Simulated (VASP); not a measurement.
# H4C7BrN in VASP: further runs

H4C7BrN is run at these levels: PBE; tasks: single point.

Everything below comes from runs of VASP 6.6.1. Logs are shortened: lines on timing, memory, paths and dates and some standing lists are left out, and cuts for length are marked.

### 1 The cell of the first run

The cell holds a disordered packing, 13 atoms: a = 5.803 Å, b = 6.124 Å, c = 5.522 Å, α = 98.14°, β = 106.68°, γ = 98.51°.

### 2 Single point, PBE

Contents of INCAR:

```
SYSTEM = H4C7BrN
PREC = Accurate
ENCUT = 520
EDIFF = 1E-6
ISMEAR = -1
SIGMA = 0.1
LREAL = .False.
LASPH = .True.
NELM = 80
ALGO = Normal
ISIF = 2
LWAVE = .False.
LCHARG = .False.
GGA = PE
NBANDS = 34
```

Contents of KPOINTS:

```
Automatic mesh
0
Gamma
  3 3 3
  0 0 0
```

Contents of POSCAR:

```
H4C7BrN
1.0
    5.7155560000     -0.8767680000     -0.4830970000
   -0.0702920000      6.0523090000     -0.9329680000
   -1.1477310000      0.0285620000      5.4013050000
Br N C H
1 1 7 4
Direct
    0.7094689410      0.2316227825      0.5472660702
    0.8422123157      0.8353316405      0.7279462895
    0.1032670572      0.5873062780      0.5034374043
    0.8645832629      0.5657068122      0.0346791995
    0.8641888025      0.1386748877      0.0851416927
    0.5717076145      0.6076926871      0.2833843051
    0.3047438789      0.9783502187      0.9530791726
    0.2096962212      0.4207972087      0.9062461656
    0.0921396921      0.9983499871      0.4811820476
    0.5448758250      0.2995520248      0.0375769059
    0.5192995366      0.6897796888      0.9479517311
    0.3275570289      0.3925934424      0.4053531391
    0.2958493623      0.8101156640      0.2488596608
```

Potentials or basis: VASP PAW PBE potentials, release 64 (Br, N, C, H).

The run is started by

```sh
cat potpaw_PBE.64/Br/POTCAR potpaw_PBE.64/N/POTCAR potpaw_PBE.64/C/POTCAR potpaw_PBE.64/H/POTCAR > POTCAR
mpirun -np 1 vasp_std > vasp.out
```

OUTCAR:

```text
SYSTEM = H4C7BrN
   PREC = Accurate
   ENCUT = 520
   EDIFF = 1E-6
   ISMEAR = -1
   LREAL = .False.
   LASPH = .True.
   NELM = 80
   ISIF = 2
   GGA = PE

 ion  position               nearest neighbor table
   1  0.709  0.232  0.547-
   2  0.842  0.835  0.728-
   3  0.103  0.587  0.503-
   4  0.865  0.566  0.035-
   5  0.864  0.139  0.085-
   6  0.572  0.608  0.283-
   7  0.305  0.978  0.953-
   8  0.210  0.421  0.906-
   9  0.092  0.998  0.481-
  10  0.545  0.300  0.038-
  11  0.519  0.690  0.948-
  12  0.328  0.393  0.405-
  13  0.296  0.810  0.249-

  LATTYP: Found a triclinic cell.
 ALAT       =     6.7655929955
 B/A-ratio  =     1.6114402295
 C/A-ratio  =     1.1511900276
 COS(alpha) =     0.0053246559
 COS(beta)  =     0.2738875595
 COS(gamma) =     0.9093052129

  Lattice vectors:

 A1 = (  -4.5678250000,   0.8482060000,  -4.9182080000)
 A2 = (  -3.4200940000,   0.8196440000, -10.3195130000)
 A3 = (  -5.6452640000,  -5.1755410000,   1.4160650000)

Analysis of symmetry for initial positions (statically):
=====================================================================
 Subroutine PRICEL returns:
 Original cell was already a primitive cell.

 Routine SETGRP: Setting up the symmetry group for a
 triclinic supercell.

 Subroutine GETGRP returns: Found  1 space group operations
 (whereof  1 operations were pure point group operations)
 out of a pool of  2 trial point group operations.

The static configuration has the point symmetry C_1 .

Analysis of symmetry for dynamics (positions and initial velocities):
=====================================================================
 Subroutine PRICEL returns:
 Original cell was already a primitive cell.

 Routine SETGRP: Setting up the symmetry group for a
 triclinic supercell.

 Subroutine GETGRP returns: Found  1 space group operations
 (whereof  1 operations were pure point group operations)
 out of a pool of  2 trial point group operations.

The dynamic configuration has the point symmetry C_1 .

 Subroutine INISYM returns: Found  1 space group operations
 (whereof  1 operations are pure point group operations),
 and found     1 'primitive' translations

----------------------------------------------------------------------------------------

                                     Primitive cell

  volume of cell :     182.3694

  direct lattice vectors                    reciprocal lattice vectors
     5.715556000 -0.876768000 -0.483097000     0.179399712  0.007953445  0.038078843
    -0.070292000  6.052309000 -0.932968000     0.025891919  0.166239507  0.004622739
    -1.147731000  0.028562000  5.401305000     0.020517966  0.029425930  0.189344731

  length of vectors
     5.802558507  6.124199089  5.521974098     0.183568822  0.168307263  0.192712998

  position of ions in fractional coordinates (direct lattice)
     0.709468941  0.231622782  0.547266070
     0.842212316  0.835331641  0.727946289
     0.103267057  0.587306278  0.503437404
     0.864583263  0.565706812  0.034679199
     0.864188803  0.138674888  0.085141693
     0.571707614  0.607692687  0.283384305
     0.304743879  0.978350219  0.953079173
     0.209696221  0.420797209  0.906246166
     0.092139692  0.998349987  0.481182048
     0.544875825  0.299552025  0.037576906
     0.519299537  0.689779689  0.947951731
     0.327557029  0.392593442  0.405353139
     0.295849362  0.810115664  0.248859661

  ion indices of the primitive-cell ions
   primitive index   ion index
                 1           1
                 2           2
                 3           3
                 4           4
                 5           5
                 6           6
                 7           7
                 8           8
                 9           9
                10          10
                11          11
                12          12
                13          13

----------------------------------------------------------------------------------------

 KPOINTS: Automatic mesh

Automatic generation of k-mesh.
 Grid dimensions read from file:
 generate k-points for:    3    3    3

 Generating k-lattice:

  Cartesian coordinates                     Fractional coordinates (reciprocal lattice)
     0.059799904  0.002651148  0.012692948     0.333333333 -0.000000000  0.000000000
     0.008630640  0.055413169  0.001540913    -0.000000000  0.333333333  0.000000000
     0.006839322  0.009808643  0.063114910    -0.000000000 -0.000000000  0.333333333

  Length of vectors
     0.061189607  0.056102421  0.064237666

  Shift w.r.t. Gamma in fractional coordinates (k-lattice)
     0.000000000  0.000000000  0.000000000

 Subroutine IBZKPT returns following result:
 ===========================================

 Found     14 irreducible k-points:

 Following reciprocal coordinates:
            Coordinates               Weight
  0.000000  0.000000  0.000000      1.000000
  0.333333  0.000000  0.000000      2.000000
 -0.000000  0.333333  0.000000      2.000000
  0.333333  0.333333  0.000000      2.000000
 -0.333333  0.333333 -0.000000      2.000000
  0.000000  0.000000  0.333333      2.000000
  0.333333  0.000000  0.333333      2.000000
 -0.333333  0.000000  0.333333      2.000000
 -0.000000  0.333333  0.333333      2.000000
  0.333333  0.333333  0.333333      2.000000
 -0.333333  0.333333  0.333333      2.000000
  0.000000 -0.333333  0.333333      2.000000
  0.333333 -0.333333  0.333333      2.000000
 -0.333333 -0.333333  0.333333      2.000000
   k-points           NKPTS =     14   k-points in BZ     NKDIM =     14   number of bands    NBANDS=     34
   number of dos      NEDOS =    301   number of ions     NIONS =     13
   total plane-waves  NPLWV =  96768
   dimension x,y,z NGX =    48 NGY =   48 NGZ =   42
   dimension x,y,z NGXF=    96 NGYF=   96 NGZF=   84
   ions per type =               1   1   7   4
   NGX,Y,Z   is equivalent  to a cutoff of  13.75, 13.03, 12.64 a.u.
   NGXF,Y,Z  is equivalent  to a cutoff of  27.50, 26.06, 25.29 a.u.
 SYSTEM =  H4C7BrN
   PREC   = accura    normal or accurate (medium, high low for compatibility)
   ISTART =      0    job   : 0-new  1-cont  2-samecut
   ICHARG =      2    charge: 1-file 2-atom 10-const
   ISPIN  =      1    spin polarized calculation?
   LNONCOLLINEAR =      F non collinear calculations
   LSORBIT =      F    spin-orbit coupling
   LASPH  =      T    aspherical Exc in radial PAW
   ENCUT  =  520.0 eV  38.22 Ry    6.18 a.u.  10.79 11.39 10.27*2*pi/ulx,y,z
   NELM   =     80;   NELMIN=  2; NELMDL= -5     # of ELM steps
   EDIFF  = 0.1E-05   stopping-criterion for ELM
   LREAL  =      F    real-space projection
   EDIFFG = 0.1E-04   stopping-criterion for IOM
   NSW    =      0    number of steps for IOM
   IBRION =     -1    ionic relax: 0-MD 1-quasi-New 2-CG
   NFREE  =      0    steps in history (QN), initial steepest desc. (CG)
   ISIF   =      2    stress and relaxation
   ISYM   =      2    0-nonsym 1-usesym 2-fastsym
   POTIM  = 0.5000    time-step for ionic-motion
   TEBEG  =    0.0;   TEEND  =   0.0 temperature during run
   PSTRESS=    0.0 pullay stress
   NELECT =      44.0000    total number of electrons
   NUPDOWN=      -1.0000    fix difference up-down
   EMIN   =  10.00;   EMAX   =-10.00  energy-range for DOS
   EFERMI =   0.00;   METHOD = LEGACY
   ISMEAR =    -1;   SIGMA  =   0.10  broadening in eV -4-tet -1-fermi 0-gaus
   EFERMI_NEDOS =   21; number of points for ismear=-14 and -15
   IALGO  =     38    algorithm
   IMIX   =      4    mixing-type and parameters
     AMIX     =   0.40;   BMIX     =  1.00
     AMIX_MAG =   1.60;   BMIX_MAG =  1.00
  volume/ion in A,a.u.               =      14.03        94.67
  Fermi-wavevector in a.u.,A,eV,Ry     =   1.019159  1.925930 14.132156  1.038684
  Thomas-Fermi vector in A             =   2.152657
   LORBIT       =      0    0 simple, 1 ext, 2 COOP (PROOUT), +10 PAW based schemes
   GGA     = PE    functional components
   LHFCALC =     F    Hartree Fock is set to
   AEXX    =    0.0000 exact exchange contribution
   IVDW    =     0    specifies the selected vdW correction
   LEPSILON=     F    determine dielectric tensor
   LRPA    =     F    only Hartree local field effects (RPA)
 non-spin polarized calculation
  energy-cutoff  :      520.00
  volume of cell :      182.37
 maximum number of plane-waves:      4928
 NGX is ok and might be reduce to    48

 number of electron      43.9999999 magnetization

 Free energy of the ion-electron system (eV)
  ---------------------------------------------------
  ext. energy  EPLUGINS =         0.00000000
  ---------------------------------------------------
  free energy    TOTEN  =       -37.79081655 eV

  energy without entropy =      -37.53035411  energy(sigma->0) =      -37.66058533

 E-fermi :  -0.2016     XC(G=0):  -8.8665

 val. band max:       -0.2233623840   @ k =  -0.3333   0.0000   0.3333
 cond. band min:      -0.1995519336   @ k =   0.3333  -0.3333   0.3333
 fundamental gap:      0.0238104504
 Fermi energy:        -0.2015790738

 k-point     1 :       0.0000    0.0000    0.0000
  band No.  band energies     occupation
      1     -14.7812      2.00000
      2     -12.5512      2.00000
      3     -10.5933      2.00000
      4      -9.2488      2.00000
      5      -8.6606      2.00000
      6      -8.5934      2.00000
[... 26 lines left out ...]
     33       2.4238      0.00000
     34       2.5437      0.00000

 k-point     2 :       0.3333    0.0000    0.0000
  band No.  band energies     occupation
      1     -14.7572      2.00000
      2     -12.5276      2.00000
      3     -10.4916      2.00000
      4      -9.6259      2.00000
      5      -8.9220      2.00000
      6      -8.6172      2.00000
[... 26 lines left out ...]
     33       2.2963      0.00000
     34       2.4516      0.00000

 k-point     3 :      -0.0000    0.3333    0.0000
  band No.  band energies     occupation
      1     -14.7484      2.00000
      2     -12.6122      2.00000
      3     -10.5611      2.00000
      4      -9.4745      2.00000
      5      -8.6675      2.00000
      6      -8.3110      2.00000
[... 26 lines left out ...]
     33       2.2988      0.00000
     34       2.4057      0.00000

 k-point     4 :       0.3333    0.3333    0.0000
  band No.  band energies     occupation
      1     -14.7284      2.00000
      2     -12.5808      2.00000
      3     -10.4034      2.00000
      4      -9.6014      2.00000
      5      -9.3073      2.00000
      6      -8.4905      2.00000
[... 26 lines left out ...]
     33       2.4112      0.00000
     34       2.5683      0.00000

 k-point     5 :      -0.3333    0.3333   -0.0000
  band No.  band energies     occupation
      1     -14.7307      2.00000
      2     -12.5855      2.00000
      3     -10.3330      2.00000
      4      -9.5685      2.00000
      5      -9.3060      2.00000
      6      -8.6539      2.00000
[... 251 lines left out ...]
 k-point    12 :       0.0000   -0.3333    0.3333
  band No.  band energies     occupation
      1     -14.7137      2.00000
      2     -12.5568      2.00000
      3     -10.5326      2.00000
      4      -9.4835      2.00000
      5      -9.1771      2.00000
      6      -8.7326      2.00000
[... 26 lines left out ...]
     33       2.3786      0.00000
     34       2.4382      0.00000

 k-point    13 :       0.3333   -0.3333    0.3333
  band No.  band energies     occupation
      1     -14.6999      2.00000
      2     -12.5315      2.00000
      3     -10.2624      2.00000
      4      -9.7920      2.00000
      5      -9.3274      2.00000
      6      -8.8745      2.00000
[... 26 lines left out ...]
     33       2.2433      0.00000
     34       2.3880      0.00000

 k-point    14 :      -0.3333   -0.3333    0.3333
  band No.  band energies     occupation
      1     -14.7051      2.00000
      2     -12.5362      2.00000
      3     -10.3348      2.00000
      4      -9.5548      2.00000
      5      -9.3157      2.00000
      6      -8.7861      2.00000
[... 26 lines left out ...]
     33       2.2453      0.00000
     34       2.4742      0.00000

------------------------ aborting loop because EDIFF is reached ----------------------------------------

  FORCE on cell =-STRESS in cart. coord.  units (eV):
  Direction    XX          YY          ZZ          XY          YZ          ZX
  --------------------------------------------------------------------------------------
  -------------------------------------------------------------------------------------
  Total      -22.7621459    -24.8739607    -26.9053631      2.6904084      2.8027649      1.3081271
  in kB     -199.9732304   -218.5262454   -236.3728101     23.6361572     24.6232471     11.4923434
  external PRESSURE =    -218.2907620 kB  Pullay stress =       0.0000000 kB

 VOLUME and BASIS-vectors are now :
 -----------------------------------------------------------------------------
  energy-cutoff  :      520.00
  volume of cell :      182.37
      direct lattice vectors                 reciprocal lattice vectors
     5.715556000 -0.876768000 -0.483097000     0.179399712  0.007953445  0.038078843
    -0.070292000  6.052309000 -0.932968000     0.025891919  0.166239507  0.004622739
    -1.147731000  0.028562000  5.401305000     0.020517966  0.029425930  0.189344731

 POSITION                                       TOTAL-FORCE (eV/Angst)
 -----------------------------------------------------------------------------------
      3.41061      0.79544      2.39711         0.230894      0.192929     -0.138397
      3.91951      4.33805      2.74565         1.322015      0.653212      0.574385
     -0.02886      3.47840      2.12139         0.607354     -0.191814     -0.434669
      4.86201      2.66678     -0.75815         0.008596     -0.306074      0.465041
      4.83185      0.08404     -0.08699         0.218974     -0.332449     -0.301753
      2.89966      3.18478      0.68750        -0.683089     -0.463271     -1.676661
      0.57913      5.68131      4.08788        -0.769678     -0.165624     -0.441127
      0.12882      2.38882      4.40102         0.264062      0.654280      0.284965
     -0.09581      5.97528      1.62307        -0.451994     -1.162358      0.913381
      3.05008      1.33632     -0.33974        -0.230488     -0.031171      0.133872
      1.83161      3.74653      4.22576        -0.383326     -0.362075      1.168796
      1.37934      2.10048      1.66492        -0.320935      1.277604     -0.060335
      1.34838      4.65079      0.44543         0.187615      0.236813     -0.487498
 -----------------------------------------------------------------------------------
    total drift:                                0.000342      0.000097     -0.000005

  FREE ENERGIE OF THE ION-ELECTRON SYSTEM (eV)
  ---------------------------------------------------
  free  energy   TOTEN  =       -37.7908165479 eV

  energy  without entropy=      -37.5303541104  energy(sigma->0) =      -37.66058533
```

Run time: 2.4 min. Hardware: 1 thread of Intel Xeon (Emerald Rapids), shared host; peak memory 0.33 GiB.

Results:

| Item | Value |
| --- | --- |
| Free energy | -37.7908 eV |
| Pressure | -21.8 GPa |
| Largest force | 1.869 eV/Å |
| Band gap on the k mesh | zero (bands 22 and 23 overlap by 0.20 eV) |

Forces in eV/Å, atoms in the order of the input:
```
Br   0.231  0.193 -0.138
N    1.322  0.653  0.574
C    0.607 -0.192 -0.435
C    0.009 -0.306  0.465
C    0.219 -0.332 -0.302
C   -0.683 -0.463 -1.677
C   -0.770 -0.166 -0.441
C    0.264  0.654  0.285
C   -0.452 -1.162  0.913
H   -0.230 -0.031  0.134
H   -0.383 -0.362  1.169
H   -0.321  1.278 -0.060
H    0.188  0.237 -0.487
```

Stress tensor (GPa, compression positive):
```
-20.00   2.36   1.15
  2.36 -21.85   2.46
  1.15   2.46 -23.64
```

Caveat: the k points lie up to 0.40 Å⁻¹ apart.

(Continued in part 2 of 2.)

The gap in the log of VASP goes by the Fermi energy; the results here count the filled bands.